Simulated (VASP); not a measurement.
# Ba (Fm-3m) in VASP: single point with PBE

Aim: the single point of Ba with PBE.

Everything below comes from runs of VASP 6.6.1. Logs are shortened: lines on timing, memory, paths and dates and some standing lists are left out, and cuts for length are marked.

### 1 The cell of the first run

Symmetry: Fm-3m, No. 225, cubic system. Conventional cell: a = 6.348 Å, b = 6.348 Å, c = 6.348 Å, α = 90.00°, β = 90.00°, γ = 90.00°. Within 5.9 Å of Ba (site symmetry m-3m) lie 12 Ba at 4.49 Å.

This isn't the form of Ba at room conditions, which is bcc.

### 2 Single point, PBE, non-collinear spin, zero start, spin-orbit coupling

Input file POSCAR:

```
Ba
1.0
    0.0000000000      3.1738546550      3.1738546550
    3.1738546550      0.0000000000      3.1738546550
    3.1738546550      3.1738546550      0.0000000000
Ba
1
Direct
    0.0000000000      0.0000000000      0.0000000000
```

Input file INCAR.step1:

```
SYSTEM = Ba
PREC = Accurate
ENCUT = 520
EDIFF = 1E-7
ISMEAR = 0
SIGMA = 0.05
LREAL = .FALSE.
LASPH = .TRUE.
NELM = 150
ALGO = Fast
ISIF = 2
LWAVE = .FALSE.
LCHARG = .TRUE.
LNONCOLLINEAR = .TRUE.
MAGMOM = 0 0 0
LSORBIT = .TRUE.
GGA_COMPAT = .FALSE.
LORBMOM = .TRUE.
GGA = PE
NBANDS = 21
```

Input file KPOINTS.step1:

```
Automatic mesh
0
G
  12 12 12
  0 0 0
```

Input file INCAR.step2:

```
SYSTEM = Ba
PREC = Accurate
ENCUT = 520
EDIFF = 1E-7
ISMEAR = -5
SIGMA = 0.05
LREAL = .FALSE.
LASPH = .TRUE.
NELM = 150
ALGO = Fast
ISIF = 2
LWAVE = .FALSE.
LCHARG = .FALSE.
LNONCOLLINEAR = .TRUE.
MAGMOM = 0 0 0
LORBIT = 11
LSORBIT = .TRUE.
GGA_COMPAT = .FALSE.
LORBMOM = .TRUE.
GGA = PE
NEDOS = 1001
ICHARG = 11
```

Input file KPOINTS.step2:

```
Automatic mesh
0
G
  18 18 18
  0 0 0
```

Potentials or basis: VASP PAW PBE potentials, release 64 (Ba_sv).

On the command line:

```console
> cat potpaw_PBE.64/Ba_sv/POTCAR > POTCAR
> cp INCAR.step1 INCAR
> cp KPOINTS.step1 KPOINTS
> mpirun -np 1 vasp_ncl > vasp.out
> cp INCAR.step2 INCAR
> cp KPOINTS.step2 KPOINTS
> mpirun -np 1 vasp_ncl > vasp.out
```

OUTCAR:

```text
SYSTEM = Ba
   PREC = Accurate
   ENCUT = 520
   EDIFF = 1E-7
   ISMEAR = -5
   LREAL = .FALSE.
   LASPH = .TRUE.
   NELM = 150
   ISIF = 2
   LNONCOLLINEAR = .TRUE.
   LORBIT = 11
   LSORBIT = .TRUE.
   GGA = PE
   ICHARG = 11

 ion  position               nearest neighbor table
   1  0.000  0.000  0.000-

  LATTYP: Found a face centered cubic cell.
 ALAT       =     6.3477093100

  Lattice vectors:

 A1 = (   0.0000000000,   3.1738546550,   3.1738546550)
 A2 = (   3.1738546550,   0.0000000000,   3.1738546550)
 A3 = (   3.1738546550,   3.1738546550,   0.0000000000)

Analysis of symmetry for initial positions (statically):
=====================================================================
 Subroutine PRICEL returns:
 Original cell was already a primitive cell.

 Routine SETGRP: Setting up the symmetry group for a
 face centered cubic supercell.

 Subroutine GETGRP returns: Found 48 space group operations
 (whereof 48 operations were pure point group operations)
 out of a pool of 48 trial point group operations.

The static configuration has the point symmetry O_h .

Analysis of symmetry for dynamics (positions and initial velocities):
=====================================================================
 Subroutine PRICEL returns:
 Original cell was already a primitive cell.

 Routine SETGRP: Setting up the symmetry group for a
 face centered cubic supercell.

 Subroutine GETGRP returns: Found 48 space group operations
 (whereof 48 operations were pure point group operations)
 out of a pool of 48 trial point group operations.

The dynamic configuration has the point symmetry O_h .

Analysis of structural, dynamic, and magnetic symmetry:
=====================================================================
 Subroutine PRICEL returns:
 Original cell was already a primitive cell.

 Routine SETGRP: Setting up the symmetry group for a
 face centered cubic supercell.

 Subroutine GETGRP returns: Found 48 space group operations
 (whereof 48 operations were pure point group operations)
 out of a pool of 48 trial point group operations.

The overall configuration has the point symmetry O_h .

 Subroutine INISYM returns: Found 48 space group operations
 (whereof 48 operations are pure point group operations),
 and found     1 'primitive' translations

----------------------------------------------------------------------------------------

                                     Primitive cell

  volume of cell :      63.9427

  direct lattice vectors                    reciprocal lattice vectors
     0.000000000  3.173854655  3.173854655    -0.157537145  0.157537145  0.157537145
     3.173854655  0.000000000  3.173854655     0.157537145 -0.157537145  0.157537145
     3.173854655  3.173854655  0.000000000     0.157537145  0.157537145 -0.157537145

  length of vectors
     4.488508298  4.488508298  4.488508298     0.272862339  0.272862339  0.272862339

  position of ions in fractional coordinates (direct lattice)
     0.000000000  0.000000000  0.000000000

  ion indices of the primitive-cell ions
   primitive index   ion index
                 1           1

----------------------------------------------------------------------------------------

 KPOINTS: Automatic mesh

Automatic generation of k-mesh.
 Grid dimensions read from file:
 generate k-points for:   18   18   18

 Generating k-lattice:

  Cartesian coordinates                     Fractional coordinates (reciprocal lattice)
    -0.008752064  0.008752064  0.008752064     0.055555556  0.000000000  0.000000000
     0.008752064 -0.008752064  0.008752064     0.000000000  0.055555556  0.000000000
     0.008752064  0.008752064 -0.008752064     0.000000000  0.000000000  0.055555556

  Length of vectors
     0.015159019  0.015159019  0.015159019

  Shift w.r.t. Gamma in fractional coordinates (k-lattice)
     0.000000000  0.000000000  0.000000000

 TETIRR: Found    806 inequivalent tetrahedra from    34992

[... 47 lines left out ...]
   LASPH  =      T    aspherical Exc in radial PAW
   ENCUT  =  520.0 eV  38.22 Ry    6.18 a.u.   8.35  8.35  8.35*2*pi/ulx,y,z
   NELM   =    150;   NELMIN=  2; NELMDL=  0     # of ELM steps
   EDIFF  = 0.1E-06   stopping-criterion for ELM
   LREAL  =      F    real-space projection
   EDIFFG = 0.1E-05   stopping-criterion for IOM
   NSW    =      0    number of steps for IOM
   IBRION =     -1    ionic relax: 0-MD 1-quasi-New 2-CG
   NFREE  =      0    steps in history (QN), initial steepest desc. (CG)
   ISIF   =      2    stress and relaxation
   ISYM   =      2    0-nonsym 1-usesym 2-fastsym
   POTIM  = 0.5000    time-step for ionic-motion
   TEBEG  =    0.0;   TEEND  =   0.0 temperature during run
   PSTRESS=    0.0 pullay stress
   NELECT =      10.0000    total number of electrons
   NUPDOWN=      -1.0000    fix difference up-down
   EMIN   =  10.00;   EMAX   =-10.00  energy-range for DOS
   EFERMI =   0.00;   METHOD = LEGACY
   ISMEAR =    -5;   SIGMA  =   0.05  broadening in eV -4-tet -1-fermi 0-gaus
   EFERMI_NEDOS =   21; number of points for ismear=-14 and -15
   IALGO  =     68    algorithm
   IMIX   =      4    mixing-type and parameters
     AMIX     =   0.40;   BMIX     =  1.00
     AMIX_MAG =   1.60;   BMIX_MAG =  1.00
  volume/ion in A,a.u.               =      63.94       431.51
  Fermi-wavevector in a.u.,A,eV,Ry     =   0.882019  1.666774 10.584748  0.777957
  Thomas-Fermi vector in A             =   2.002593
   LORBIT       =     11    0 simple, 1 ext, 2 COOP (PROOUT), +10 PAW based schemes
   GGA     = PE    functional components
   LHFCALC =     F    Hartree Fock is set to
   AEXX    =    0.0000 exact exchange contribution
   IVDW    =     0    specifies the selected vdW correction
   LEPSILON=     F    determine dielectric tensor
   LRPA    =     F    only Hartree local field effects (RPA)
 RMM-DIIS sequential band-by-band and
 Fermi weights with tetrahedron method with Bloechl corrections
  energy-cutoff  :      520.00
  volume of cell :       63.94
 maximum number of plane-waves:      3518
 NGX is ok and might be reduce to    36

 number of electron      10.0000000 magnetization       0.0000000     -0.0000000     -0.0000000

 Free energy of the ion-electron system (eV)
  ---------------------------------------------------
  ext. energy  EPLUGINS =         0.00000000
  ---------------------------------------------------
  free energy    TOTEN  =        -2.08967451 eV

  energy without entropy =       -2.08967451  energy(sigma->0) =       -2.08967451

 E-fermi :   1.6291     XC(G=0):  -7.3625

 val. band max:        1.6295711378   @ k =  -0.2778   0.3333   0.1111
 cond. band min:       1.6177325323   @ k =   0.3889   0.3889   0.0000
 fundamental gap:     -0.0118386055
 Fermi energy:         1.6290664793

 k-point     1 :       0.0000    0.0000    0.0000
  band No.  band energies     occupation
      1     -27.2981      1.00000
      2     -27.2981      1.00000
      3     -13.6281      1.00000
      4     -13.6281      1.00000
      5     -11.6231      1.00000
      6     -11.6231      1.00000
[... 481 lines left out ...]
      5     -11.7956      1.00000
      6     -11.7956      1.00000
[... 10 lines left out ...]
     17       4.5867      0.00000
     18       4.5935      0.00000

 [... further k-points ...]

------------------------ aborting loop because EDIFF is reached ----------------------------------------

  FORCE on cell =-STRESS in cart. coord.  units (eV):
  Direction    XX          YY          ZZ          XY          YZ          ZX
  --------------------------------------------------------------------------------------
  -------------------------------------------------------------------------------------
  Total        0.0095237      0.0095237      0.0095237      0.0000000      0.0000000      0.0000000
  in kB        0.2386301      0.2386301      0.2386301      0.0000000      0.0000000      0.0000000
  external PRESSURE =       0.2386301 kB  Pullay stress =       0.0000000 kB

 VOLUME and BASIS-vectors are now :
 -----------------------------------------------------------------------------
  energy-cutoff  :      520.00
  volume of cell :       63.94
      direct lattice vectors                 reciprocal lattice vectors
     0.000000000  3.173854655  3.173854655    -0.157537145  0.157537145  0.157537145
     3.173854655  0.000000000  3.173854655     0.157537145 -0.157537145  0.157537145
     3.173854655  3.173854655  0.000000000     0.157537145  0.157537145 -0.157537145

 POSITION                                       TOTAL-FORCE (eV/Angst)
 -----------------------------------------------------------------------------------
      0.00000      0.00000      0.00000         0.000000     -0.000000     -0.000000
 -----------------------------------------------------------------------------------
    total drift:                                0.000000      0.000000      0.000000

  FREE ENERGIE OF THE ION-ELECTRON SYSTEM (eV)
  ---------------------------------------------------
  free  energy   TOTEN  =        -2.0896745088 eV

  energy  without entropy=       -2.0896745088  energy(sigma->0) =       -2.08967451

 orbital moment (x)

 # of ion     p       d       tot
 ----------------------------------------
  1         0.000   0.000   0.000
 ----------------------------------------
            0.000   0.000   0.000

 orbital moment (y)

 # of ion     p       d       tot
 ----------------------------------------
  1         0.000   0.000   0.000
 ----------------------------------------
            0.000   0.000   0.000

 orbital moment (z)

 # of ion     p       d       tot
 ----------------------------------------
  1         0.000   0.000   0.000
 ----------------------------------------
            0.000   0.000   0.000

 Spin-Orbit-Coupling matrix elements

 Ion:    1  E_soc:     -0.3986946
 l=   1
     0.0000000    -0.0663378    -0.0663378
    -0.0663378     0.0000000    -0.0663378
    -0.0663378    -0.0663378     0.0000000
 l=   2
     0.0000000    -0.0000053     0.0000000    -0.0000053    -0.0001061
    -0.0000053     0.0000000    -0.0000795    -0.0000053    -0.0000265
     0.0000000    -0.0000795     0.0000000    -0.0000795     0.0000000
    -0.0000053    -0.0000053    -0.0000795     0.0000000    -0.0000265
    -0.0001061    -0.0000265     0.0000000    -0.0000265     0.0000000
 l=   3
     0.0000000     0.0000000     0.0000000     0.0000000     0.0000000     0.0000000     0.0000000
     0.0000000     0.0000000     0.0000000     0.0000000     0.0000000     0.0000000     0.0000000
     0.0000000     0.0000000     0.0000000     0.0000000     0.0000000     0.0000000     0.0000000
     0.0000000     0.0000000     0.0000000     0.0000000     0.0000000     0.0000000     0.0000000
     0.0000000     0.0000000     0.0000000     0.0000000     0.0000000     0.0000000     0.0000000
     0.0000000     0.0000000     0.0000000     0.0000000     0.0000000     0.0000000     0.0000000
     0.0000000     0.0000000     0.0000000     0.0000000     0.0000000     0.0000000     0.0000000

 total charge

# of ion       s       p       d       tot
------------------------------------------
    1        2.071   5.547   0.269   7.887

 magnetization (x)

# of ion       s       p       d       tot
------------------------------------------
    1       -0.000   0.000  -0.000  -0.000

 magnetization (y)

# of ion       s       p       d       tot
------------------------------------------
    1        0.000   0.000   0.000   0.000

 magnetization (z)

# of ion       s       p       d       tot
------------------------------------------
    1        0.000   0.000   0.000   0.000
```

It took 23 min on 1 thread of Intel Xeon 8259CL, shared host; peak memory 0.57 GiB.

Results:

| Quantity | Value |
| --- | --- |
| Net moment | 0.00 μB per cell |
| Valence electrons inside the program's atomic spheres | Ba 7.89 |

Moments on the atoms (μB; x, y, z):
```
Ba  0.00 0.00 0.00
```
